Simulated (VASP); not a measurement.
A run of VASP 6.6.1 is set up as follows.

The input INCAR:

```
SYSTEM = HfH3
PREC = Accurate
ENCUT = 520
EDIFF = 1E-7
ISMEAR = -1
SIGMA = 0.1
LREAL = .FALSE.
LASPH = .TRUE.
NELM = 60
ALGO = Normal
ISIF = 2
LWAVE = .FALSE.
LCHARG = .FALSE.
GGA = PS
NBANDS = 14
```

KPOINTS

```
regular mesh
0
G
  8 8 8
  0 0 0
```

The input POSCAR:

```
HfH3
1.0
    3.0845540000      0.0000000000      0.0000000000
    0.0000000000      3.0845540000      0.0000000000
    0.0000000000      0.0000000000      3.0845540000
Hf H
1 3
Direct
    0.0000000000      0.0000000000      0.0000000000
    0.0000000000      0.5000000000      0.5000000000
    0.5000000000      0.0000000000      0.5000000000
    0.5324195978      0.5000000000      0.0000000000
```

Potentials or basis: VASP PAW PBE potentials, release 64 (Hf_pv, H).

Launch:

```console
$ cat potpaw_PBE.64/Hf_pv/POTCAR potpaw_PBE.64/H/POTCAR > POTCAR
$ mpirun -np 1 vasp_std > vasp.out
```

Problem. Predict the largest force.

Solution. 0.288 eV/Å.

Problem. Predict the band gap on the k mesh.

Solution. Zero (an odd number of electrons rules out a gap without spin polarisation).

Problem. What does it give for the pressure?

Solution. -4.5 GPa.

Forces on the atoms (eV/Å):
```
Hf   0.189  0.000  0.000
H    0.079  0.000  0.000
H    0.020  0.000  0.000
H   -0.288  0.000  0.000
```

Caveat: the cell stands under tension; the PAW data sets were made with another functional, which shifts forces and pressure a little; spin-orbit coupling is left out, which moves the levels of the heavy elements.

Cost: the PBEsol single point behind this (4 atoms in its input) needed 38 s on one MPI rank of Intel Xeon 8259CL. The host was shared, so the time is rough.
